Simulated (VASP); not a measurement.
# GaSi8O16 (a cell with a defect) in VASP: a series of runs, part 2 of 2

VASP 6.6.1.

## Step 3: Single point, PBEsol, collinear spin

The input, INCAR:

```
  PREC = Accurate
  ENCUT = 520
  EDIFF = 1E-6
  ISMEAR = -1
  SIGMA = 0.05
  LREAL = F
  LASPH = T
  NELM = 200
  ALGO = Normal
  ISIF = 2
  LWAVE = F
  LCHARG = F
  ISPIN = 2
  MAGMOM = 0 0 0 0 0 0 0 0 0 0 0 0 0 0 0 0 0 0 0 0 0 0 0 0 1
  LORBIT = 11
  GGA = PS
  NBANDS = 92
  GGA_COMPAT = F
```

The input, KPOINTS:

```
Automatic mesh
0
Gamma
  1 1 1
```

The input, POSCAR:

```
GaSi8O16
1.0
    6.8758510000      0.0000000000      0.0000000000
    0.0000000000      7.0117040000      0.0000000000
    0.0000000000      0.0000000000      7.0126090000
Si O Ga
8 16 1
Direct
    0.7493227448      0.7547946660      0.7074019852
   -0.0169260492      0.5715293775      1.0124180709
    0.5113136129      0.4322429645      0.5209011914
    0.2936978795      0.7623124782      0.2899006648
    0.7580587480      0.2654976412      0.2067530166
    0.9997544362      0.0160992395      0.4637019637
    0.1978205087      0.2394265655      0.7880199874
    0.4917423439      0.9875787749     -0.0249789025
    0.0227543273      0.1649540481      0.6450151378
    0.9197352070      0.7382954574      0.8655181457
    0.5636190138      0.8681798518      0.7883421454
    0.6488303314      0.1468443770      0.0315172154
    0.1045647175      0.6797729323      0.1783580824
    0.1202118416      0.4085980335      0.9224813567
    0.2145637083      0.9255997718      0.4345032974
    0.6868301583      0.5377554414      0.6403203903
    0.4610935412      0.8401717250      0.1507692345
    0.9323381170      0.1110176978      0.2637056886
    0.3900645301      0.5938370978      0.4124146351
    0.5883923160      0.2752716680      0.3715519875
    0.2761850667      0.0690576876      0.9228262207
    0.8322283172      0.8620825599      0.5191987394
    0.7877737588      0.4695195840      0.0899509125
    0.3810523061      0.3162561711      0.6690481618
    0.9845647168      0.4779491883      0.4739683714
```

Potentials or basis: VASP PAW PBE potentials, release 64 (Si, O, Ga_d).

Started as:

```
cat potpaw_PBE.64/Si/POTCAR potpaw_PBE.64/O/POTCAR potpaw_PBE.64/Ga_d/POTCAR > POTCAR
mpirun -np 1 vasp_gam > vasp.out
```

OUTCAR:

```text
PREC = Accurate
   ENCUT = 520
   EDIFF = 1E-6
   ISMEAR = -1
   LREAL = F
   LASPH = T
   NELM = 200
   ISIF = 2
   ISPIN = 2
   LORBIT = 11
   GGA = PS

 ion  position               nearest neighbor table
   1  0.749  0.755  0.707-  11 1.61  10 1.62  22 1.62  16 1.65   2 2.97  25 3.01   6 3.04   8 3.05
                             3 3.08
   2  0.983  0.572  0.012-  14 1.61  23 1.62  10 1.62  13 1.62   1 2.97   5 2.98
   3  0.511  0.432  0.521-  24 1.59  19 1.60  20 1.61  16 1.64   5 3.02   1 3.08
   4  0.294  0.762  0.290-  19 1.60  17 1.60  15 1.62  13 1.62   6 2.96   8 3.04
   5  0.758  0.265  0.207-  20 1.64  23 1.66  12 1.66  18 1.66  25 2.86   2 2.98   6 3.01   3 3.02
                             8 3.13
[... 452 lines left out ...]
      5.21230      1.86159      1.44988         0.019781      0.015746     -0.015385
      6.87416      0.11288      3.25176        -0.014231      0.022620      0.013064
[... 17 lines left out ...]
      2.62006      2.21749      4.69177         0.010141      0.004424      0.022059
      6.76972      3.35124      3.32375         0.008785     -0.009477     -0.010543
 -----------------------------------------------------------------------------------
    total drift:                               -0.001707      0.000642      0.000080

  FREE ENERGIE OF THE ION-ELECTRON SYSTEM (eV)
  ---------------------------------------------------
  free  energy   TOTEN  =      -196.7450007883 eV

  energy  without entropy=     -196.7449123021  energy(sigma->0) =     -196.74495655

 total charge

# of ion       s       p       d       tot
------------------------------------------
    1        0.653   1.001   0.000   1.653
    2        0.650   1.010   0.000   1.660
    3        0.649   1.016   0.000   1.665
    4        0.648   1.010   0.000   1.658
    5        0.636   0.941   0.000   1.578
    6        0.651   0.992   0.000   1.643
[... 17 lines left out ...]
   24        1.544   3.714   0.000   5.259
   25        1.187   0.396   9.943  11.526
--------------------------------------------------
tot         31.155  67.116   9.943 108.214

 magnetization (x)

# of ion       s       p       d       tot
------------------------------------------
    1       -0.000   0.000   0.000   0.000
    2       -0.000   0.001   0.000   0.000
    3        0.000   0.002   0.000   0.002
    4       -0.000   0.000   0.000  -0.000
    5        0.010   0.024   0.000   0.035
    6       -0.000   0.002   0.000   0.002
[... 17 lines left out ...]
   24        0.000   0.005   0.000   0.005
   25       -0.001   0.264   0.001   0.264
--------------------------------------------------
tot          0.023   0.449   0.001   0.473
```

Run time: 3.3 min. Hardware: 1 thread of Intel Xeon 8481C, shared host; peak memory 0.49 GiB.

What came out:

```yaml
Free_energy: -196.7450 eV
Pressure: 3.3 GPa
Largest_force: 0.075 eV/Å
Net_moment: 1.00 μB per cell
Site_moments: Si +0.00, -0.00, +0.04 (each value once); O -0.00, +0.01, +0.04, +0.03, +0.05 (each value once); Ga +0.26 μB
Valence_electrons_inside_the_program's_atomic_spheres: Si 1.65, 1.66, 1.67, 1.58, 1.64 (each value once); O 5.19, 5.22, 5.23, 5.25, 5.20, 5.26, 5.21 (each value once); Ga 11.53
```

Forces on the atoms (eV/Å):
```
Si  -0.029 -0.046 -0.052
Si   0.036  0.050  0.012
Si  -0.035 -0.039  0.025
Si   0.019 -0.019  0.034
Si   0.020  0.016 -0.015
Si  -0.014  0.023  0.013
Si  -0.049  0.004  0.002
Si   0.004 -0.002 -0.032
O    0.011  0.004  0.004
O    0.020  0.017  0.005
O   -0.006  0.018  0.024
O   -0.018 -0.004  0.004
O    0.013 -0.019  0.001
O   -0.004  0.015 -0.012
O    0.006 -0.003 -0.008
O    0.004  0.026  0.010
O    0.002 -0.030 -0.010
O    0.015  0.000 -0.032
O    0.025  0.033  0.013
O   -0.011 -0.025 -0.011
O   -0.017 -0.020  0.013
O    0.029  0.007  0.001
O   -0.039 -0.001  0.000
O    0.010  0.004  0.022
Ga   0.009 -0.009 -0.011
```

Caveat: the k points lie up to 0.91 Å⁻¹ apart, too coarse for converged energies, forces and pressures; the PAW data sets were made with another functional, which shifts forces and pressure a little.
